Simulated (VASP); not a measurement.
# BiBrO (P4/nmm) in VASP: a series of runs

BiBrO is run at these levels: LDA; tasks: single point.

Program: VASP 6.6.1. These are calculated values, not measurements. Logs are shortened: lines on timing, memory, paths and dates and some standing lists are left out, and cuts for length are marked.

## (1) The cell of the first run

It takes space group P4/nmm (No. 129, tetragonal). Conventional cell: a = 4.012 Å, b = 4.012 Å, c = 8.018 Å, α = 90.00°, β = 90.00°, γ = 90.00°. Within 3.3 Å of Bi (site symmetry 4mm) lie 4 O at 2.37 Å and 4 Br at 3.22 Å. Br (site symmetry 4mm) has 6 Bi at 3.22 to 4.06 Å and 4 O at 3.44 Å and 8 Br at 3.74 to 4.01 Å within 4.2 Å. O (site symmetry -4m2) has 4 Bi at 2.37 Å and 4 O at 2.84 Å within 3.1 Å.

## (2) Single point, LDA

The input, INCAR:

```
  PREC = Accurate
  ENCUT = 520
  EDIFF = 1E-7
  ISMEAR = 0
  SIGMA = 0.05
  LREAL = F
  LASPH = T
  NELM = 60
  ALGO = Normal
  ISIF = 2
  LWAVE = F
  LCHARG = F
  NBANDS = 37
```

The input, KPOINTS:

```
regular mesh
0
Gamma
  8 8 4
```

The input, POSCAR:

```
BiBrO
1.0
    4.0120000000      0.0000000000      0.0000000000
    0.0000000000      4.0120000000      0.0000000000
    0.0000000000      0.0000000000      8.0182000000
Bi Br O
2 2 2
Direct
    0.0000000000      0.5000000000      0.1575579020
    0.5000000000      0.0000000000      0.8424420980
    0.0000000000      0.5000000000      0.6517216503
    0.5000000000      0.0000000000      0.3482783497
    0.0000000000      0.0000000000      0.0000000000
    0.5000000000      0.5000000000      0.0000000000
```

Potentials or basis: VASP PAW LDA potentials, release 64 (Bi_d, Br, O).

Launch:

```
cat potpaw_LDA.64/Bi_d/POTCAR potpaw_LDA.64/Br/POTCAR potpaw_LDA.64/O/POTCAR > POTCAR
mpirun -np 1 vasp_std > vasp.out
```

OUTCAR:

```text
PREC = Accurate
   ENCUT = 520
   EDIFF = 1E-7
   ISMEAR = 0
   LREAL = F
   LASPH = T
   NELM = 60
   ISIF = 2

 ion  position               nearest neighbor table
   1  0.000  0.500  0.158-   5 2.37   6 2.37   5 2.37   6 2.37   4 3.22   4 3.22   4 3.22   4 3.22
                             2 3.80   2 3.80   2 3.80   2 3.80
   2  0.500  0.000  0.842-   5 2.37   6 2.37   6 2.37   5 2.37   3 3.22   3 3.22   3 3.22   3 3.22
                             1 3.80   1 3.80   1 3.80   1 3.80
   3  0.000  0.500  0.652-   2 3.22   2 3.22   2 3.22   2 3.22
   4  0.500  0.000  0.348-   1 3.22   1 3.22   1 3.22   1 3.22
   5  0.000  0.000  0.000-   1 2.37   2 2.37   1 2.37   2 2.37
   6  0.500  0.500  0.000-   1 2.37   2 2.37   2 2.37   1 2.37

  LATTYP: Found a simple tetragonal cell.
 ALAT       =     4.0120000000
 C/A-ratio  =     1.9985543370

  Lattice vectors:

 A1 = (   4.0120000000,   0.0000000000,   0.0000000000)
 A2 = (   0.0000000000,   4.0120000000,   0.0000000000)
 A3 = (   0.0000000000,   0.0000000000,   8.0182000000)

Analysis of symmetry for initial positions (statically):
=====================================================================
 Subroutine PRICEL returns:
 Original cell was already a primitive cell.

 Routine SETGRP: Setting up the symmetry group for a
 simple tetragonal supercell.

 Subroutine GETGRP returns: Found 16 space group operations
 (whereof  8 operations were pure point group operations)
 out of a pool of 16 trial point group operations.

The static configuration has the point symmetry D_2d.
 The point group associated with its full space group is D_4h.

Analysis of symmetry for dynamics (positions and initial velocities):
=====================================================================
 Subroutine PRICEL returns:
 Original cell was already a primitive cell.

 Routine SETGRP: Setting up the symmetry group for a
 simple tetragonal supercell.

 Subroutine GETGRP returns: Found 16 space group operations
 (whereof  8 operations were pure point group operations)
 out of a pool of 16 trial point group operations.

The dynamic configuration has the point symmetry D_2d.
 The point group associated with its full space group is D_4h.

 Subroutine INISYM returns: Found 16 space group operations
 (whereof  8 operations are pure point group operations),
 and found     1 'primitive' translations

----------------------------------------------------------------------------------------

                                     Primitive cell

  volume of cell :     129.0621

  direct lattice vectors                    reciprocal lattice vectors
     4.012000000  0.000000000  0.000000000     0.249252243  0.000000000  0.000000000
     0.000000000  4.012000000  0.000000000     0.000000000  0.249252243  0.000000000
     0.000000000  0.000000000  8.018200000     0.000000000  0.000000000  0.124716270

  length of vectors
     4.012000000  4.012000000  8.018200000     0.249252243  0.249252243  0.124716270

  position of ions in fractional coordinates (direct lattice)
     0.000000000  0.500000000  0.157557902
     0.500000000  0.000000000  0.842442098
     0.000000000  0.500000000  0.651721650
     0.500000000  0.000000000  0.348278350
     0.000000000  0.000000000  0.000000000
     0.500000000  0.500000000  0.000000000

  ion indices of the primitive-cell ions
   primitive index   ion index
                 1           1
                 2           2
                 3           3
                 4           4
                 5           5
                 6           6

----------------------------------------------------------------------------------------

 KPOINTS: regular mesh

Automatic generation of k-mesh.
 Grid dimensions read from file:
 generate k-points for:    8    8    4

 Generating k-lattice:

  Cartesian coordinates                     Fractional coordinates (reciprocal lattice)
     0.031156530  0.000000000  0.000000000     0.125000000  0.000000000  0.000000000
     0.000000000  0.031156530  0.000000000     0.000000000  0.125000000  0.000000000
     0.000000000  0.000000000  0.031179068     0.000000000  0.000000000  0.250000000

  Length of vectors
     0.031156530  0.031156530  0.031179068

  Shift w.r.t. Gamma in fractional coordinates (k-lattice)
     0.000000000  0.000000000  0.000000000

 Subroutine IBZKPT returns following result:
 ===========================================

 Found     45 irreducible k-points:

 Following reciprocal coordinates:
            Coordinates               Weight
  0.000000  0.000000  0.000000      1.000000
  0.125000  0.000000  0.000000      4.000000
  0.250000  0.000000  0.000000      4.000000
  0.375000  0.000000  0.000000      4.000000
  0.500000  0.000000  0.000000      2.000000
  0.125000  0.125000  0.000000      4.000000
[... 16 lines left out ...]
  0.375000  0.125000  0.250000     16.000000
  0.500000  0.125000  0.250000      8.000000
 [... further k-points ...]
   k-points           NKPTS =     45   k-points in BZ     NKDIM =     45   number of bands    NBANDS=     37
   number of dos      NEDOS =    301   number of ions     NIONS =      6
   total plane-waves  NPLWV =  54000
   dimension x,y,z NGX =    30 NGY =   30 NGZ =   60
   dimension x,y,z NGXF=    60 NGYF=   60 NGZF=  120
   ions per type =               2   2   2
   NGX,Y,Z   is equivalent  to a cutoff of  12.43, 12.43, 12.44 a.u.
   NGXF,Y,Z  is equivalent  to a cutoff of  24.86, 24.86, 24.88 a.u.
 SYSTEM =  unknown system
   PREC   = accura    normal or accurate (medium, high low for compatibility)
   ISTART =      0    job   : 0-new  1-cont  2-samecut
   ICHARG =      2    charge: 1-file 2-atom 10-const
   ISPIN  =      1    spin polarized calculation?
   LNONCOLLINEAR =      F non collinear calculations
   LSORBIT =      F    spin-orbit coupling
   LASPH  =      T    aspherical Exc in radial PAW
   ENCUT  =  520.0 eV  38.22 Ry    6.18 a.u.   7.46  7.46 14.91*2*pi/ulx,y,z
   NELM   =     60;   NELMIN=  2; NELMDL= -5     # of ELM steps
   EDIFF  = 0.1E-06   stopping-criterion for ELM
   LREAL  =      F    real-space projection
   EDIFFG = 0.1E-05   stopping-criterion for IOM
   NSW    =      0    number of steps for IOM
   IBRION =     -1    ionic relax: 0-MD 1-quasi-New 2-CG
   NFREE  =      0    steps in history (QN), initial steepest desc. (CG)
   ISIF   =      2    stress and relaxation
   ISYM   =      2    0-nonsym 1-usesym 2-fastsym
   POTIM  = 0.5000    time-step for ionic-motion
   TEBEG  =    0.0;   TEEND  =   0.0 temperature during run
   PSTRESS=    0.0 pullay stress
   NELECT =      56.0000    total number of electrons
   NUPDOWN=      -1.0000    fix difference up-down
   EMIN   =  10.00;   EMAX   =-10.00  energy-range for DOS
   EFERMI =   0.00;   METHOD = LEGACY
   ISMEAR =     0;   SIGMA  =   0.05  broadening in eV -4-tet -1-fermi 0-gaus
   EFERMI_NEDOS =   21; number of points for ismear=-14 and -15
   IALGO  =     38    algorithm
   IMIX   =      4    mixing-type and parameters
     AMIX     =   0.40;   BMIX     =  1.00
     AMIX_MAG =   1.60;   BMIX_MAG =  1.00
  volume/ion in A,a.u.               =      21.51       145.16
  Fermi-wavevector in a.u.,A,eV,Ry     =   1.239380  2.342089 20.899414  1.536064
  Thomas-Fermi vector in A             =   2.373866
   LORBIT       =      0    0 simple, 1 ext, 2 COOP (PROOUT), +10 PAW based schemes
   GGA     = CA    functional components
   LHFCALC =     F    Hartree Fock is set to
   AEXX    =    0.0000 exact exchange contribution
   IVDW    =     0    specifies the selected vdW correction
   LEPSILON=     F    determine dielectric tensor
   LRPA    =     F    only Hartree local field effects (RPA)
 non-spin polarized calculation
 Gauss-broadening in eV      SIGMA  =   0.05
  energy-cutoff  :      520.00
  volume of cell :      129.06
 maximum number of plane-waves:      3526
 NGX is ok and might be reduce to    30

 number of electron      56.0000005 magnetization

 Free energy of the ion-electron system (eV)
  ---------------------------------------------------
  ext. energy  EPLUGINS =         0.00000000
  ---------------------------------------------------
  free energy    TOTEN  =       -31.71044500 eV

  energy without entropy =      -31.71044500  energy(sigma->0) =      -31.71044500

 E-fermi :   3.8926     XC(G=0): -10.2604

 val. band max:        3.5734887708   @ k =   0.3750   0.0000   0.5000
 cond. band min:       5.5296535044   @ k =   0.0000   0.0000   0.5000
 fundamental gap:      1.9561647336
 Fermi energy:         3.8925963514

 k-point     1 :       0.0000    0.0000    0.0000
  band No.  band energies     occupation
      1     -18.4939      2.00000
      2     -18.3714      2.00000
      3     -18.3714      2.00000
      4     -18.3688      2.00000
      5     -18.3463      2.00000
      6     -18.3427      2.00000
[... 29 lines left out ...]
     36      11.7071      0.00000
     37      11.9110      0.00000

 k-point     2 :       0.1250    0.0000    0.0000
  band No.  band energies     occupation
      1     -18.4905      2.00000
      2     -18.3712      2.00000
      3     -18.3703      2.00000
      4     -18.3625      2.00000
      5     -18.3473      2.00000
      6     -18.3387      2.00000
[... 29 lines left out ...]
     36      11.8066      0.00000
     37      12.2170      0.00000

 k-point     3 :       0.2500    0.0000    0.0000
  band No.  band energies     occupation
      1     -18.4824      2.00000
      2     -18.3712      2.00000
      3     -18.3679      2.00000
      4     -18.3671      2.00000
      5     -18.3466      2.00000
      6     -18.3426      2.00000
[... 29 lines left out ...]
     36      12.0735      0.00000
     37      12.8257      0.00000
[... 761 lines left out ...]
 k-point    23 :       0.3750    0.1250    0.2500
  band No.  band energies     occupation
      1     -18.4733      2.00000
      2     -18.4229      2.00000
      3     -18.3594      2.00000
      4     -18.3557      2.00000
      5     -18.3461      2.00000
      6     -18.3407      2.00000
[... 29 lines left out ...]
     36      12.6768      0.00000
     37      12.8354      0.00000

 k-point    24 :       0.5000    0.1250    0.2500
  band No.  band energies     occupation
      1     -18.4542      2.00000
      2     -18.4542      2.00000
      3     -18.3522      2.00000
      4     -18.3522      2.00000
      5     -18.3495      2.00000
      6     -18.3495      2.00000
[... 29 lines left out ...]
     36      12.5753      0.00000
     37      12.8044      0.00000

 [... further k-points ...]

------------------------ aborting loop because EDIFF is reached ----------------------------------------

  FORCE on cell =-STRESS in cart. coord.  units (eV):
  Direction    XX          YY          ZZ          XY          YZ          ZX
  --------------------------------------------------------------------------------------
  -------------------------------------------------------------------------------------
  Total       -6.0470739     -6.0470739     -4.1435205      0.0000000      0.0000000      0.0000000
  in kB      -75.0683941    -75.0683941    -51.4376762      0.0000000      0.0000000      0.0000000
  external PRESSURE =     -67.1914881 kB  Pullay stress =       0.0000000 kB

 VOLUME and BASIS-vectors are now :
 -----------------------------------------------------------------------------
  energy-cutoff  :      520.00
  volume of cell :      129.06
      direct lattice vectors                 reciprocal lattice vectors
     4.012000000  0.000000000  0.000000000     0.249252243  0.000000000  0.000000000
     0.000000000  4.012000000  0.000000000     0.000000000  0.249252243  0.000000000
     0.000000000  0.000000000  8.018200000     0.000000000  0.000000000  0.124716270

 POSITION                                       TOTAL-FORCE (eV/Angst)
 -----------------------------------------------------------------------------------
      0.00000      2.00600      1.26333         0.000000      0.000000     -0.711557
      2.00600      0.00000      6.75487         0.000000      0.000000      0.711557
      0.00000      2.00600      5.22563         0.000000      0.000000      0.242427
      2.00600      0.00000      2.79257         0.000000      0.000000     -0.242427
      0.00000      0.00000      0.00000         0.000000     -0.000000      0.000000
      2.00600      2.00600      0.00000         0.000000      0.000000      0.000000
 -----------------------------------------------------------------------------------
    total drift:                                0.000000      0.000000     -0.000000

  FREE ENERGIE OF THE ION-ELECTRON SYSTEM (eV)
  ---------------------------------------------------
  free  energy   TOTEN  =       -31.7104449979 eV

  energy  without entropy=      -31.7104449979  energy(sigma->0) =      -31.71044500
```

It took 4.8 min on 1 thread of Intel Xeon Platinum 8488C (Sapphire Rapids), shared host; peak memory 0.31 GiB.

What came out:

```yaml
Free_energy: -31.7104 eV
Pressure: -6.7 GPa
Largest_force: 0.712 eV/Å
Band_gap_on_the_k_mesh: 1.96 eV (least direct gap 2.07 eV)
```

Forces on the atoms (eV/Å):
```
Bi   0.000  0.000 -0.712
Bi   0.000  0.000  0.712
Br   0.000  0.000  0.242
Br   0.000  0.000 -0.242
O    0.000  0.000  0.000
O    0.000  0.000  0.000
```

Caveat: the cell stands under tension; spin-orbit coupling is left out, which moves the levels of the heavy elements.

## (3) Single point, LDA

This run uses another cell than the first one, of 21.85 Å³/atom.

The input, INCAR:

```
SYSTEM = BiBrO
PREC = Accurate
ENCUT = 520
EDIFF = 1E-6
ISMEAR = 0
SIGMA = 0.05
LREAL = .False.
LASPH = .True.
NELM = 60
ALGO = Normal
ISIF = 2
LWAVE = .False.
LCHARG = .False.
GGA = CA
NBANDS = 37
```

The input, KPOINTS:

```
regular mesh
0
Gamma
  8 8 4
  0 0 0
```

Edit POSCAR of step 2 so:

```diff
@@ -2,5 +2,5 @@
 1.0
-    4.0120000000      0.0000000000      0.0000000000
-    0.0000000000      4.0120000000      0.0000000000
-    0.0000000000      0.0000000000      8.0182000000
+    4.0767000000      0.0000000000      0.0000000000
+    0.0000000000      4.0767000000      0.0000000000
+    0.0000000000      0.0000000000      7.8867516861
 Bi Br O
```

Potentials or basis: VASP PAW LDA potentials, release 64 (Bi_d, Br, O).

Launch:

```
cat potpaw_LDA.64/Bi_d/POTCAR potpaw_LDA.64/Br/POTCAR potpaw_LDA.64/O/POTCAR > POTCAR
mpirun -np 1 vasp_std > vasp.out
```

Run time: 4.2 min. Hardware: 1 thread of Intel Xeon Platinum 8488C (Sapphire Rapids), shared host; peak memory 0.31 GiB.

Results (log left out):

```yaml
Free_energy: -31.5614 eV
Pressure: -8.1 GPa
Largest_force: 0.712 eV/Å
Band_gap_on_the_k_mesh: 1.79 eV (least direct gap 1.91 eV)
```

Forces in eV/Å, atoms in the order of the input:
```
Bi   0.000  0.000 -0.712
Bi   0.000  0.000  0.712
Br   0.000  0.000  0.234
Br   0.000  0.000 -0.234
O    0.000  0.000  0.000
O    0.000  0.000  0.000
```

Stress tensor (GPa, compression positive):
```
-9.43  0.00  0.00
 0.00 -9.43  0.00
 0.00  0.00 -5.35
```

Levels at points of the mesh, in eV from the valence-band top:
```
           k point  band 26  band 27  band 28  band 29  band 30  band 31
(0.00, 0.00, 0.00)    -0.67    -0.67    -0.66     2.06     3.08     4.65
(0.50, 0.00, 0.00)    -0.51    -0.17    -0.17     4.02     4.02     4.46
(0.50, 0.50, 0.00)    -0.71    -0.51    -0.51     3.28     3.28     4.79
(0.00, 0.00, 0.50)    -0.33    -0.33    -0.12     1.79     2.12     4.55
(0.50, 0.00, 0.50)    -0.52     0.00     0.00     3.82     3.82     4.51
(0.50, 0.50, 0.50)    -0.95    -0.88    -0.88     3.85     3.85     4.90
```

Caveat: the cell stands under tension; spin-orbit coupling is left out, which moves the levels of the heavy elements. A k mesh can miss the band edges.

## (4) Single point, LDA

This run uses another cell than the first one, of 21.86 Å³/atom.

The input, INCAR:

```
SYSTEM = BiBrO
PREC     = Accurate       ! precision mode
ENCUT    = 520            ! plane-wave cutoff, eV
EDIFF    = 1E-6           ! SCF threshold, eV
ISMEAR   = 0              ! smearing method
SIGMA    = 0.05           ! smearing width, eV
LREAL    = .False.        ! projectors in reciprocal space
LASPH    = .True.         ! aspherical terms in the spheres
NELM     = 80             ! most SCF steps
ALGO     = Normal         ! electronic algorithm
ISIF     = 2              ! what is computed and relaxed
LWAVE    = .False.        ! write WAVECAR
LCHARG   = .False.        ! write CHGCAR
NBANDS   = 37             ! bands
```

The input, KPOINTS:

```
Automatic mesh
0
Gamma
  8 8 4
  0 0 0
```

Edit POSCAR of step 3 so:

```diff
@@ -2,5 +2,5 @@
 1.0
-    4.0767000000      0.0000000000      0.0000000000
-    0.0000000000      4.0767000000      0.0000000000
-    0.0000000000      0.0000000000      7.8867516861
+    4.0120000000      0.0000000000      0.0000000000
+    0.0000000000      4.0120000000      0.0000000000
+    0.0000000000      0.0000000000      8.1496000000
 Bi Br O
```

Launch:

```
cat potpaw_LDA.64/Bi_d/POTCAR potpaw_LDA.64/Br/POTCAR potpaw_LDA.64/O/POTCAR > POTCAR
mpirun -np 1 vasp_std > vasp.out
```

Wall time 3.1 min (1 thread of Intel Xeon Platinum 8488C (Sapphire Rapids), shared host); peak memory 0.32 GiB.

Results (log left out):

```yaml
Free_energy: -31.6353 eV
Pressure: -7.6 GPa
Largest_force: 0.942 eV/Å
Band_gap_on_the_k_mesh: 1.99 eV (least direct gap 2.12 eV)
```

Forces in eV/Å, atoms in the order of the input:
```
Bi   0.000  0.000 -0.942
Bi   0.000  0.000  0.942
Br   0.000  0.000  0.313
Br   0.000  0.000 -0.313
O    0.000  0.000  0.000
O    0.000  0.000  0.000
```

Stress tensor (GPa, compression positive):
```
-8.17  0.00  0.00
 0.00 -8.17  0.00
 0.00  0.00 -6.41
```

Levels at points of the mesh, in eV from the valence-band top:
```tsv
k point	band 24	band 25	band 26	band 27	band 28	band 29	band 30	band 31	band 32	band 33
(0.00, 0.00, 0.00)	-0.94	-0.94	-0.65	-0.65	-0.60	2.15	3.10	4.63	4.63	6.15
(0.50, 0.00, 0.00)	-0.86	-0.47	-0.47	-0.13	-0.13	4.02	4.02	4.54	4.54	5.01
(0.50, 0.50, 0.00)	-0.89	-0.73	-0.73	-0.62	-0.62	3.17	3.17	4.77	4.77	5.93
(0.00, 0.00, 0.50)	-1.08	-0.76	-0.37	-0.37	-0.12	1.99	2.31	4.50	4.50	6.19
(0.50, 0.00, 0.50)	-0.74	-0.48	-0.48	-0.05	-0.05	3.85	3.85	4.58	4.58	4.89
(0.50, 0.50, 0.50)	-1.66	-0.97	-0.97	-0.73	-0.73	3.76	3.76	4.97	4.97	5.46
```

Caveat: the cell stands under tension; spin-orbit coupling is left out, which moves the levels of the heavy elements. A k mesh can miss the band edges.

(Part 1 of 2 ends here.)
